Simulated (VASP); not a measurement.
Input of a VASP 6.6.1 run:

INCAR

```
SYSTEM = Ta7Te12
PREC = Accurate
ENCUT = 400
EDIFF = 1E-6
ISMEAR = 0
SIGMA = 0.1
LREAL = .FALSE.
LASPH = .TRUE.
NELM = 120
ALGO = Normal
ISIF = 2
LWAVE = .FALSE.
LCHARG = .FALSE.
GGA = PE
NBANDS = 90
GGA_COMPAT = .FALSE.
```

KPOINTS

```
Automatic mesh
0
G
  2 2 2
  0 0 0
```

File POSCAR:

```
Ta7Te12
1.0
    0.0000000000      7.0138320000      0.0000000000
    0.3724860000     -1.7534580000      7.2441750000
   10.2703980000     -1.7534580000      0.0000000000
Te Ta
12 7
Direct
    0.0281196965      0.2260813688      0.9659356780
    0.4369279561      0.7547179631      0.0264192415
    0.1280346447      0.6823574803      0.6976370723
    0.4039277846      0.3305374318      0.2909098006
    0.2532895605      0.2033011350      0.6397498104
    0.2895651536      0.7854894450      0.3711138730
    0.5354341367      0.2363519655      0.9762764989
    0.9429111303      0.7493728409      0.0407334855
    0.6180210413      0.6612765429      0.7208664889
    0.9049250223      0.3355788616      0.2785630676
    0.7467432218      0.2587429210      0.6271063579
    0.7847239812      0.7640821764      0.3688712050
    0.0987000777      0.0669072738      0.3893031192
    0.6370610648      0.9863984512      0.8220282589
    0.1931653047      0.9653719023      0.8601756701
    0.2774467554      0.0180190291      0.1428470604
    0.6239081883      0.0677690696      0.3887158969
    0.8816491143      0.9476332364      0.6159307445
    0.7759714318      0.0112207394      0.1362035270
```

Potentials or basis: VASP PAW PBE potentials, release 64 (Te, Ta_pv).

Run with:

```console
$ cat potpaw_PBE.64/Te/POTCAR potpaw_PBE.64/Ta_pv/POTCAR > POTCAR
$ mpirun -np 1 vasp_std > vasp.out
```

Question: Estimate the largest force.

Answer: 1.301 eV/Å.

Question: Predict the pressure.

Answer: 0.8 GPa.

Question: What does it give for the band gap on the k mesh?

Answer: Zero (an odd number of electrons rules out a gap without spin polarisation).

Forces on the atoms (eV/Å):
```
Te  -0.211 -0.149 -0.074
Te   0.116 -0.101 -0.050
Te   0.076 -0.233 -0.118
Te  -0.045 -0.038 -0.002
Te  -0.021  0.016  0.010
Te  -0.018 -0.037 -0.052
Te   0.107 -0.121  0.111
Te  -0.304 -0.128  0.103
Te  -0.289 -0.313 -0.052
Te  -0.021 -0.016  0.009
Te  -0.008 -0.039 -0.041
Te  -0.090 -0.074 -0.035
Ta   0.035 -0.057 -0.029
Ta   0.822  1.001  0.123
Ta  -0.055  0.298  0.086
Ta  -0.005 -0.029 -0.015
Ta  -0.022 -0.056  0.012
Ta  -0.062  0.131  0.019
Ta  -0.006 -0.053 -0.005
```

Caveat: the k points lie up to 0.47 Å⁻¹ apart, too coarse for converged energies and pressures of a metal; spin-orbit coupling is left out, which moves the levels of the heavy elements; an odd number of electrons without spin polarisation forces a metal; a magnetic or distorted state may lie lower.

The PBE single point behind this (19 atoms in its input) took 11 min (wall time) on one MPI rank of virtual AMD Turin. The host was shared, so the time is rough.
